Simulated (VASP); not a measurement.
# InPd (Pmm2) in VASP: notebook, part 2 of 2

VASP 6.6.1. The steps go on from the part before.

## (5) Single point, PBE (atoms displaced along a vibrational mode, the cell strained)

Input file INCAR:

```
SYSTEM = InPd
ALGO = Fast ; EDIFF = 1E-6
ENCUT = 520 ; GGA = PE
ISIF = 2 ; ISMEAR = 0
LASPH = .TRUE. ; LCHARG = .FALSE.
LREAL = .FALSE. ; LWAVE = .FALSE.
NBANDS = 18 ; NELM = 100
PREC = Accurate ; SIGMA = 0.15
```

Input file KPOINTS:

```
k-points
0
G
  14 14 14
  0 0 0
```

Input file POSCAR:

```
InPd
1.0
    3.4209478219      0.0000000000      0.0000000000
    0.0000000000      3.4209478219      0.0000000000
    0.0000000000      0.0000000000      3.0738951443
In Pd
1 1
Direct
   -0.0269202079      0.0000000000      0.0000000000
    0.5290445821      0.5000000000      0.5000000000
```

Potentials or basis: VASP PAW PBE potentials, release 64 (In_d, Pd).

Launch:

```bash
> cat potpaw_PBE.64/In_d/POTCAR potpaw_PBE.64/Pd/POTCAR > POTCAR
> mpirun -np 1 vasp_std > vasp.out
```

OUTCAR:

```text
SYSTEM = InPd
   EDIFF = 1E-6
   ENCUT = 520
   GGA = PE
   ISIF = 2
   ISMEAR = 0
   LASPH = .TRUE.
   LREAL = .FALSE.
   NELM = 100
   PREC = Accurate

 ion  position               nearest neighbor table
   1  0.973  0.000  0.000-   2 2.76   2 2.76   2 2.76   2 2.76   2 2.98   2 2.98   2 2.98   2 2.98

   2  0.529  0.500  0.500-   1 2.76   1 2.76   1 2.76   1 2.76   1 2.98   1 2.98   1 2.98   1 2.98

  LATTYP: Found a simple tetragonal cell.
 ALAT       =     3.4209478219
 C/A-ratio  =     0.8985507246

  Lattice vectors:

 A1 = (   3.4209478219,   0.0000000000,   0.0000000000)
 A2 = (   0.0000000000,   3.4209478219,   0.0000000000)
 A3 = (   0.0000000000,   0.0000000000,   3.0738951443)

Analysis of symmetry for initial positions (statically):
=====================================================================
 Subroutine PRICEL returns:
 Original cell was already a primitive cell.

 Routine SETGRP: Setting up the symmetry group for a
 simple tetragonal supercell.

 Subroutine GETGRP returns: Found  4 space group operations
 (whereof  4 operations were pure point group operations)
 out of a pool of 16 trial point group operations.

The static configuration has the point symmetry C_2v.

Analysis of symmetry for dynamics (positions and initial velocities):
=====================================================================
 Subroutine PRICEL returns:
 Original cell was already a primitive cell.

 Routine SETGRP: Setting up the symmetry group for a
 simple tetragonal supercell.

 Subroutine GETGRP returns: Found  4 space group operations
 (whereof  4 operations were pure point group operations)
 out of a pool of 16 trial point group operations.

The dynamic configuration has the point symmetry C_2v.

 Subroutine INISYM returns: Found  4 space group operations
 (whereof  4 operations are pure point group operations),
 and found     1 'primitive' translations

----------------------------------------------------------------------------------------

                                     Primitive cell

  volume of cell :      35.9734

  direct lattice vectors                    reciprocal lattice vectors
     3.420947822  0.000000000  0.000000000     0.292316648  0.000000000  0.000000000
     0.000000000  3.420947822  0.000000000     0.000000000  0.292316648  0.000000000
     0.000000000  0.000000000  3.073895144     0.000000000  0.000000000  0.325320140

  length of vectors
     3.420947822  3.420947822  3.073895144     0.292316648  0.292316648  0.325320140

  position of ions in fractional coordinates (direct lattice)
     0.973079792  0.000000000  0.000000000
     0.529044582  0.500000000  0.500000000

  ion indices of the primitive-cell ions
   primitive index   ion index
                 1           1
                 2           2

----------------------------------------------------------------------------------------

 KPOINTS: k-points

Automatic generation of k-mesh.
 Grid dimensions read from file:
 generate k-points for:   14   14   14

 Generating k-lattice:

  Cartesian coordinates                     Fractional coordinates (reciprocal lattice)
     0.020879761  0.000000000  0.000000000     0.071428571  0.000000000  0.000000000
     0.000000000  0.020879761  0.000000000     0.000000000  0.071428571  0.000000000
     0.000000000  0.000000000  0.023237153     0.000000000  0.000000000  0.071428571

  Length of vectors
     0.020879761  0.020879761  0.023237153

  Shift w.r.t. Gamma in fractional coordinates (k-lattice)
     0.000000000  0.000000000  0.000000000

 Subroutine IBZKPT returns following result:
 ===========================================

 Found    512 irreducible k-points:

 Following reciprocal coordinates:
            Coordinates               Weight
  0.000000  0.000000  0.000000      1.000000
  0.071429  0.000000  0.000000      2.000000
  0.000000  0.071429  0.000000      2.000000
  0.142857  0.000000  0.000000      2.000000
  0.000000  0.142857  0.000000      2.000000
  0.214286  0.000000  0.000000      2.000000
[... 16 lines left out ...]
  0.357143  0.071429  0.000000      4.000000
 -0.071429  0.357143  0.000000      4.000000
 [... further k-points ...]
   k-points           NKPTS =    512   k-points in BZ     NKDIM =    512   number of bands    NBANDS=     18
   number of dos      NEDOS =    301   number of ions     NIONS =      2
   total plane-waves  NPLWV =  18816
   dimension x,y,z NGX =    28 NGY =   28 NGZ =   24
   dimension x,y,z NGXF=    56 NGYF=   56 NGZF=   48
   ions per type =               1   1
   NGX,Y,Z   is equivalent  to a cutoff of  13.61, 13.61, 12.98 a.u.
   NGXF,Y,Z  is equivalent  to a cutoff of  27.21, 27.21, 25.96 a.u.
 SYSTEM =  InPd
   PREC   = accura    normal or accurate (medium, high low for compatibility)
   ISTART =      0    job   : 0-new  1-cont  2-samecut
   ICHARG =      2    charge: 1-file 2-atom 10-const
   ISPIN  =      1    spin polarized calculation?
   LNONCOLLINEAR =      F non collinear calculations
   LSORBIT =      F    spin-orbit coupling
   LASPH  =      T    aspherical Exc in radial PAW
   ENCUT  =  520.0 eV  38.22 Ry    6.18 a.u.   6.36  6.36  5.72*2*pi/ulx,y,z
   NELM   =    100;   NELMIN=  2; NELMDL= -5     # of ELM steps
   EDIFF  = 0.1E-05   stopping-criterion for ELM
   LREAL  =      F    real-space projection
   EDIFFG = 0.1E-04   stopping-criterion for IOM
   NSW    =      0    number of steps for IOM
   IBRION =     -1    ionic relax: 0-MD 1-quasi-New 2-CG
   NFREE  =      0    steps in history (QN), initial steepest desc. (CG)
   ISIF   =      2    stress and relaxation
   ISYM   =      2    0-nonsym 1-usesym 2-fastsym
   POTIM  = 0.5000    time-step for ionic-motion
   TEBEG  =    0.0;   TEEND  =   0.0 temperature during run
   PSTRESS=    0.0 pullay stress
   NELECT =      23.0000    total number of electrons
   NUPDOWN=      -1.0000    fix difference up-down
   EMIN   =  10.00;   EMAX   =-10.00  energy-range for DOS
   EFERMI =   0.00;   METHOD = LEGACY
   ISMEAR =     0;   SIGMA  =   0.15  broadening in eV -4-tet -1-fermi 0-gaus
   EFERMI_NEDOS =   21; number of points for ismear=-14 and -15
   IALGO  =     68    algorithm
   IMIX   =      4    mixing-type and parameters
     AMIX     =   0.40;   BMIX     =  1.00
     AMIX_MAG =   1.60;   BMIX_MAG =  1.00
  volume/ion in A,a.u.               =      17.99       121.38
  Fermi-wavevector in a.u.,A,eV,Ry     =   1.410339  2.665154 27.062744  1.989056
  Thomas-Fermi vector in A             =   2.532303
   LORBIT       =      0    0 simple, 1 ext, 2 COOP (PROOUT), +10 PAW based schemes
   GGA     = PE    functional components
   LHFCALC =     F    Hartree Fock is set to
   AEXX    =    0.0000 exact exchange contribution
   IVDW    =     0    specifies the selected vdW correction
   LEPSILON=     F    determine dielectric tensor
   LRPA    =     F    only Hartree local field effects (RPA)
 non-spin polarized calculation
 RMM-DIIS sequential band-by-band and
 Gauss-broadening in eV      SIGMA  =   0.15
  energy-cutoff  :      520.00
  volume of cell :       35.97
 maximum number of plane-waves:       992
 NGX is ok and might be reduce to    28

 number of electron      22.9999997 magnetization

 Free energy of the ion-electron system (eV)
  ---------------------------------------------------
  ext. energy  EPLUGINS =         0.00000000
  ---------------------------------------------------
  free energy    TOTEN  =        -8.65206694 eV

  energy without entropy =       -8.64360026  energy(sigma->0) =       -8.64783360

 E-fermi :  10.1280     XC(G=0): -12.0691

 val. band max:       10.1246676639   @ k =   0.5000   0.2857   0.4286
 cond. band min:      10.1283748509   @ k =  -0.3571   0.4286   0.4286
 fundamental gap:      0.0037071871
 Fermi energy:        10.1279580042

 k-point     1 :       0.0000    0.0000    0.0000
  band No.  band energies     occupation
      1      -4.9483      2.00000
      2      -4.7608      2.00000
      3      -4.4888      2.00000
      4      -4.4190      2.00000
      5      -4.4140      2.00000
      6       0.2248      2.00000
[... 10 lines left out ...]
     17      22.1832      0.00000
     18      25.3987      0.00000

 k-point     2 :       0.0714    0.0000    0.0000
  band No.  band energies     occupation
      1      -4.9446      2.00000
      2      -4.7504      2.00000
      3      -4.4921      2.00000
      4      -4.4180      2.00000
      5      -4.4171      2.00000
      6       0.2983      2.00000
[... 10 lines left out ...]
     17      22.1460      0.00000
     18      25.2741      0.00000
[... 442 lines left out ...]
 k-point    24 :      -0.0714    0.3571    0.0000
  band No.  band energies     occupation
      1      -4.8959      2.00000
      2      -4.5652      2.00000
      3      -4.5524      2.00000
      4      -4.4691      2.00000
      5      -4.4061      2.00000
      6       2.0775      2.00000
[... 10 lines left out ...]
     17      22.1790      0.00000
     18      24.0988      0.00000

 [... further k-points ...]
[... 5 lines left out ...]
  --------------------------------------------------------------------------------------
  -------------------------------------------------------------------------------------
  Total        0.0479462      0.3582781      1.2121431      0.0000000      0.0000000      0.0000000
  in kB        2.1354198     15.9569139     53.9861702      0.0000000      0.0000000      0.0000000
  external PRESSURE =      24.0261680 kB  Pullay stress =       0.0000000 kB

 VOLUME and BASIS-vectors are now :
 -----------------------------------------------------------------------------
  energy-cutoff  :      520.00
  volume of cell :       35.97
      direct lattice vectors                 reciprocal lattice vectors
     3.420947822  0.000000000  0.000000000     0.292316648  0.000000000  0.000000000
     0.000000000  3.420947822  0.000000000     0.000000000  0.292316648  0.000000000
     0.000000000  0.000000000  3.073895144     0.000000000  0.000000000  0.325320140

 POSITION                                       TOTAL-FORCE (eV/Angst)
 -----------------------------------------------------------------------------------
      3.32886      0.00000      0.00000         0.729410      0.000000      0.000000
      1.80983      1.71047      1.53695        -0.729410      0.000000      0.000000
 -----------------------------------------------------------------------------------
    total drift:                                0.000511     -0.000000     -0.000001

  FREE ENERGIE OF THE ION-ELECTRON SYSTEM (eV)
  ---------------------------------------------------
  free  energy   TOTEN  =        -8.6520669351 eV

  energy  without entropy=       -8.6436002606  energy(sigma->0) =       -8.64783360
```

OSZICAR:

```text
N       E                     dE             d eps       ncg     rms          rms(c)
DAV:   1     0.167732409719E+03    0.16773E+03   -0.11158E+04 18798   0.166E+03
DAV:   2     0.533470298441E+00   -0.16720E+03   -0.16031E+03 18682   0.368E+02
DAV:   3    -0.865027668305E+01   -0.91837E+01   -0.90869E+01 20984   0.907E+01
DAV:   4    -0.885345588958E+01   -0.20318E+00   -0.20304E+00 22208   0.121E+01
DAV:   5    -0.886300361089E+01   -0.95477E-02   -0.95472E-02 25050   0.257E+00    0.619E+00
RMM:   6    -0.869262134063E+01    0.17038E+00   -0.26428E-01 21350   0.571E+00    0.313E+00
RMM:   7    -0.865716287191E+01    0.35458E-01   -0.57740E-02 22340   0.238E+00    0.119E+00
RMM:   8    -0.865254273934E+01    0.46201E-02   -0.22790E-02 23195   0.140E+00    0.358E-01
RMM:   9    -0.865196489588E+01    0.57784E-03   -0.33217E-03 26526   0.860E-01    0.137E-01
RMM:  10    -0.865205116417E+01   -0.86268E-04   -0.12466E-03 26282   0.340E-01    0.693E-02
RMM:  11    -0.865206467443E+01   -0.13510E-04   -0.24004E-04 30134   0.159E-01    0.267E-02
RMM:  12    -0.865206634198E+01   -0.16676E-05   -0.49519E-05 28017   0.608E-02    0.117E-02
RMM:  13    -0.865206754123E+01   -0.11992E-05   -0.10971E-05 25822   0.327E-02    0.519E-03
RMM:  14    -0.865206693507E+01    0.60616E-06   -0.35076E-06 16335   0.167E-02
   1 F= -.86520669E+01 E0= -.86478336E+01  d E =-.846667E-02
```

Run time: 2.7 min. Hardware: 1 thread of Oxide Virtual Turin-like, shared host; peak memory 0.4 GiB.

What came out:

- Free energy: -8.6521 eV
- Pressure: 2.4 GPa
- Largest force: 0.729 eV/Å
- Band gap on the k mesh: zero (an odd number of electrons rules out a gap without spin polarisation)

Forces in eV/Å, atoms in the order of the input:
```
In   0.729  0.000  0.000
Pd  -0.729  0.000  0.000
```

Caveat: the cell differs from its parent crystal (atoms displaced along a vibrational mode, the cell strained); the stress differs along the axes, from 0 to 5 GPa; spin-orbit coupling is left out, which moves the levels of the heavy elements.

## (6) The runs side by side

```csv
cell,gap on the mesh (eV),pressure (GPa),largest force (eV/Å)
"a = 3.190, b = 3.190, c = 3.537 Å, 2 atoms, atomic positions A",none,1.3,0.46
"a = 3.190, b = 3.190, c = 3.537 Å, 2 atoms, atomic positions B",none,1.7,0.58
"a = 3.421, b = 3.421, c = 3.074 Å, 2 atoms, atomic positions A",none,1.8,0.58
"a = 3.421, b = 3.421, c = 3.074 Å, 2 atoms, atomic positions B",none,2.4,0.73
```

Alike in all rows: task single point; level PBE; potentials or basis VASP PAW PBE potentials, release 64 (In_d, Pd); no spin polarisation; k mesh 14 × 14 × 14; cutoff (eV) 520; smearing gaussian 0.15 eV.

Caveats: spin-orbit coupling is left out, which moves the levels of the heavy elements; the stress differs along the axes, from 0 to 5 GPa (at least some runs).

Total energies depend on the potentials used, so only differences within one code and one set of settings carry meaning.
